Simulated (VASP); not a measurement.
SnSe2, 3 atoms in the cell. The cell holds a slab with vacuum, 3 atoms: a = 3.931 Å, b = 3.931 Å, c = 30.065 Å, α = 90.00°, β = 90.00°, γ = 120.00°.  This cell differs from its parent crystal: strain +2.5%.

```yaml
Program: VASP 6.6.1
Task: single point
Functional: PBE
Potentials_or_basis: VASP PAW PBE potentials, release 64 (Sn_d, Se)
Cutoff: 520 eV
k_mesh: 12 × 12 × 1
Occupations: fermi-dirac, width 0.02 eV
Spin: no spin polarisation
Dipole_correction: yes
Further_INCAR_settings: ALGO = Normal; EDIFF = 1e-06; NBANDS = 20
```

Potentials or basis: VASP PAW PBE potentials, release 64 (Sn_d, Se).

The run is started by

```console
$ cat potpaw_PBE.64/Sn_d/POTCAR potpaw_PBE.64/Se/POTCAR > POTCAR
$ mpirun -np 1 vasp_std > vasp.out
```

Hardware: 1 thread of Intel(R) Xeon(R) 6975P-C (Granite Rapids) (shared host).

**Question.** How long does it take, and how much memory?

**Answer.** Wall time 2.5 min on 1 thread of Intel(R) Xeon(R) 6975P-C (Granite Rapids) (shared host), peak memory 0.55 GiB. Counts: scf iterations 20, k points 19.
